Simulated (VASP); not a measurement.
Here is a VASP 6.6.1 calculation.

File INCAR:

```
ALGO = Normal
EDIFF = 1E-7
EDIFFG = -0.01
ENCUT = 600
GGA = PE
IBRION = 2
ISIF = 3
ISMEAR = 0
LASPH = T
LCHARG = F
LREAL = F
LWAVE = F
NELM = 100
NSW = 100
PREC = Accurate
SIGMA = 0.1
```

File KPOINTS:

```
k-points
0
Gamma
  8 8 8
```

Contents of POSCAR:

```
Cd3NiO
1.0
    4.5100573817      0.0000000000      0.0000000000
    0.0000000000      4.5100573817      0.0000000000
    0.0000000000      0.0000000000      4.5100573817
Cd Ni O
3 1 1
Direct
    0.0000000000      0.5000000000      0.0000000000
    0.0000000000      0.0000000000      0.5000000000
    0.5000000000      0.0000000000      0.0000000000
    0.5000000000      0.5000000000      0.5000000000
    0.0000000000      0.0000000000      0.0000000000
```

Potentials or basis: VASP PAW PBE potentials, release 64 (Cd, Ni, O).

Command:

```bash
$ cat potpaw_PBE.64/Cd/POTCAR potpaw_PBE.64/Ni/POTCAR potpaw_PBE.64/O/POTCAR > POTCAR
$ mpirun -np 1 vasp_std > vasp.out
```

**Question.** Predict the space group after relaxing (to 0.1 Å).

**Answer.** Pm-3m (No. 221).

**Question.** What does it give for the relaxed volume?

**Answer.** 18.51 Å³/atom.

Step by step:
```
step  energy change (eV)  largest force (eV/Å)  pressure (GPa)  volume (Å³)
   1              0.0000                0.0000            0.64        91.74
   2             -0.0016                0.0000           -0.13        92.71
   3             -0.0017                0.0000            0.00        92.55
```

Caveat: the run has no spin polarisation. Spin polarisation is off, so any magnetic state and its effect on volume and gap are missing.

Cost: the PBE cell relaxation behind this (5 atoms in its input) took 4.9 min of wall time on one MPI rank of Intel Xeon 8259CL. The host was shared with other jobs, which can slow a run.
